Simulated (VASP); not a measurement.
InP2N3:

```
In P N
1.0
     3.22103    0.00000    0.00000
     0.00000    3.22103    0.00000
     0.00000    0.00000   11.24419
In P N
1 2 3
Direct
  0.50000 0.50000 0.15158
  0.00000 0.00000 0.02411
  0.50000 0.50000 0.49128
  0.00000 0.00000 0.65145
  0.00000 0.00000 0.32937
  0.50000 0.50000 0.85221
```

The cell was generated, and may not be a known phase.

| Item | Value |
| --- | --- |
| Program | VASP 6.6.1 |
| Task | relaxation of cell and atoms |
| Functional | PBE |
| Potentials or basis | VASP PAW PBE potentials, release 64 (In_d, P, N) |
| Cutoff | 600 eV |
| k mesh | 6 × 6 × 2 |
| Occupations | gaussian, width 0.1 eV |
| Spin | collinear spin, ferromagnetic start |
| Starting moments | [0.0, 0.0, 0.0, 1.0, 1.0, 1.0] μB |

At the start: pressure -7.6 GPa; volume 19.44 Å³/atom.

**Question.** Where does the relaxation end?

**Answer.** Over 40 steps the energy falls by 1800.1 meV/atom and the volume is 12.68 Å³/atom (-34.8 %); space group P4mm (No. 99, to 0.1 Å) before and after; moment 0.00 μB per cell.

Step by step:
| step | energy change (eV) | largest force (eV/Å) | pressure (GPa) | volume (Å³) |
| --- | --- | --- | --- | --- |
| 1 | 0.0000 | 1.7268 | -7.65 | 116.66 |
| 2 | -1.3631 | 2.4918 | -8.23 | 101.64 |
| 3 | -4.2912 | 7.0655 | 9.90 | 69.66 |
| 4 | -3.5764 | 8.2523 | 41.04 | 59.95 |
| 5 | -4.2304 | 7.4748 | 15.06 | 67.44 |
| 6 | -4.5883 | 7.2753 | 18.91 | 65.54 |
| 7 | -4.9553 | 6.1325 | 37.39 | 60.03 |
| 8 | -5.8192 | 5.2717 | 33.24 | 60.82 |
| 9 | -7.7783 | 3.7497 | 23.70 | 63.23 |
| 10 | -9.0565 | 1.2937 | 11.61 | 68.24 |
| 11 | -9.0957 | 1.0543 | 10.62 | 68.91 |
| 12 | -9.1794 | 1.3378 | 8.64 | 70.28 |
| 13 | -9.2064 | 2.2875 | 4.40 | 73.06 |
| 14 | -9.2495 | 1.9695 | 6.31 | 71.61 |
| 15 | -9.2510 | 2.0739 | 5.59 | 72.09 |
| 16 | -9.4590 | 2.2356 | 1.46 | 73.97 |
| 17 | -9.8250 | 2.1717 | -6.34 | 79.80 |
| 18 | -9.8909 | 1.9931 | -8.05 | 82.77 |
| 19 | -10.0410 | 1.0138 | -4.48 | 82.03 |
| 20 | -10.0483 | 1.6635 | -3.34 | 81.85 |
| 21 | -10.1381 | 1.6461 | -2.81 | 80.62 |
| 22 | -10.3779 | 1.5261 | -0.35 | 77.01 |
| 23 | -10.5178 | 1.0353 | 9.06 | 70.10 |
| 24 | -10.5454 | 1.3459 | 5.05 | 72.38 |
| 25 | -10.6458 | 0.8519 | 1.76 | 73.01 |
| 26 | -10.6579 | 0.6551 | 0.01 | 73.43 |
| 27 | -10.6586 | 0.6121 | 0.32 | 73.35 |
| 28 | -10.6913 | 0.5202 | 0.27 | 73.64 |
| 29 | -10.7140 | 0.7464 | 0.60 | 74.17 |
| 30 | -10.7441 | 0.4712 | 0.03 | 74.78 |
| 31 | -10.7639 | 0.4722 | -0.82 | 76.03 |
| 32 | -10.7878 | 0.3209 | -0.44 | 75.96 |
| 33 | -10.7908 | 0.3398 | -0.19 | 75.93 |
| 34 | -10.7977 | 0.0944 | -0.14 | 75.73 |
| 35 | -10.7978 | 0.1131 | -0.12 | 75.71 |
| 36 | -10.7989 | 0.0645 | 0.45 | 75.55 |
| 37 | -10.7989 | 0.0649 | 0.44 | 75.55 |
| 38 | -10.7998 | 0.0486 | 0.13 | 75.79 |
| 39 | -10.7999 | 0.0531 | -0.04 | 75.93 |
| 40 | -10.8004 | 0.0384 | -0.06 | 76.06 |

Final structure:
```yaml
crystal:
  lattice:
    - [3.02218, 0.00000, 0.00000]
    - [0.00000, 3.02218, 0.00000]
    - [0.00000, 0.00000, 8.32757]
  atoms:
    - { symbol: In, position: [0.50000, 0.50000, 0.23137] }
    - { symbol: P, position: [0.00000, 0.00000, 0.90076] }
    - { symbol: P, position: [0.50000, 0.50000, 0.57511] }
    - { symbol: N, position: [0.00000, 0.00000, 0.49595] }
    - { symbol: N, position: [0.00000, 0.00000, 0.32863] }
    - { symbol: N, position: [0.50000, 0.50000, 0.96818] }
```

Caveat: the volume moved by over 15 % at a fixed basis, so the end points are rough.

Run time: the PBE cell relaxation behind this (6 atoms in its input) took 45 min of wall time on one MPI rank of Intel Xeon 6975P-C (Granite Rapids). The command was `mpirun -np 1 vasp_std > vasp.out`. The host was shared, so the time is rough.
